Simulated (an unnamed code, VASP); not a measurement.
# LiH in VASP and in the unnamed code

The input POSCAR:

```
LiH
1.0
    0.0000000000      2.0407392600      2.0407392600
    2.0407392600      0.0000000000      2.0407392600
    2.0407392600      2.0407392600      0.0000000000
Li H
1 1
Direct
    0.0000000000      0.0000000000      0.0000000000
    0.5000000000      0.5000000000      0.5000000000
```

INCAR.step1

```
SYSTEM = LiH
PREC = Accurate
ENCUT = 520
ISMEAR = -1
SIGMA = 0.02
LREAL = .FALSE.
LASPH = .TRUE.
NELM = 60
GGA = PE
ALGO = Normal
EDIFF = 1E-4
LWAVE = .TRUE.
LCHARG = .FALSE.
```

Contents of INCAR.step2:

```
SYSTEM = LiH
PREC = Accurate
ENCUT = 520
EDIFF = 1E-6
ISMEAR = -1
SIGMA = 0.02
LREAL = .FALSE.
LASPH = .TRUE.
NELM = 60
ALGO = Normal
ISIF = 2
LWAVE = .FALSE.
LCHARG = .FALSE.
METAGGA = R2SCAN
LMIXTAU = .TRUE.
IBRION = 2
NSW = 50
EDIFFG = -0.01
ISTART = 1
```

The input KPOINTS:

```
Automatic mesh
0
G
  12 12 12
  0 0 0
```

Input for the unnamed code:

```yaml
crystal:
  lattice:
    - [0.0, 2.04073926, 2.04073926]
    - [2.04073926, 0.0, 2.04073926]
    - [2.04073926, 2.04073926, 0.0]
  atoms:
    - { symbol: Li, position: [0.0, 0.0, 0.0] }
    - { symbol: H, position: [0.5, 0.5, 0.5] }
  symmetry: { tolerance: 0.0003 }
hamiltonian:
  xc: r2scan
  pseudopotentials: { kind: paw, paw: { folder: soft_1 } }
basis:
  ecutwfc: 500
magnetization:
  spin_polarized: false
scf:
  occupations: { method: fermi_dirac, width: 0.02 }
kpoints:
  mp_grid: { grid: [12, 12, 12], shift: [0, 0, 0] }
  band_path:
    path:
      - [0.0, 0.0, 0.0]
      - [0.5, 0.0, 0.5]
      - [0.625, 0.25, 0.625]
      - [0.375, 0.375, 0.75]
      - [0.0, 0.0, 0.0]
      - [0.5, 0.5, 0.5]
      - [0.5, 0.25, 0.75]
      - [0.5, 0.0, 0.5]
    npoints: 10
output:
  forces: true
  stress: true
  eigenvalues: true
  write_potential: true
  elf: true
  volumetric_format: npy
  dos: { e_range: [-12, 8], de: 0.05 }
relax:
  max_steps: 30
```

Alike in both runs: task relaxation of the atoms; functional r2SCAN; k mesh 12 × 12 × 12; occupations fermi-dirac, width 0.02 eV; no spin polarisation.

```csv
,VASP,unnamed code
version,VASP 6.6.1,unnamed code
potentials or method,"VASP PAW PBE potentials, release 64 (Li_sv, H)",PAW plane waves
plane-wave cutoff (eV),520,500
valence electrons in the cell,4,4
```

|  | VASP | unnamed code | unnamed code less VASP |
| --- | --- | --- | --- |
| gap on the k mesh at the Fermi level, each at its own relaxed structure (eV) | 3.61 | 3.66 | +0.051 |

VASP's potentials were made for PBE, not for r2SCAN. The unnamed code's warnings: stress scf threshold loose.

Noted on VASP's run: the cutoff is under 1.25 times that of the potentials, so the pressure is a little rough; the relaxation stopped at its first step, so nothing moved.

How long it took:

|  | VASP | unnamed code |
| --- | --- | --- |
| wall time | not given | 2.3 s |
| run on | 1 core | 2 threads |
| processor | virtual AMD Turin | Arm Neoverse V1 |
| launch command | `mpirun -np 1 vasp_std > vasp.out` | `dft run input.yaml --threads 2 --pin off --max-ram 5632MiB --backend cpu --events-out ev --progress --plain --runs-dir out` |

Each time is that of a single run on a host shared with other jobs, which can slow it. The unnamed code's time covers its whole relaxation. The unnamed code was a development build. These times show the scale of the cost.
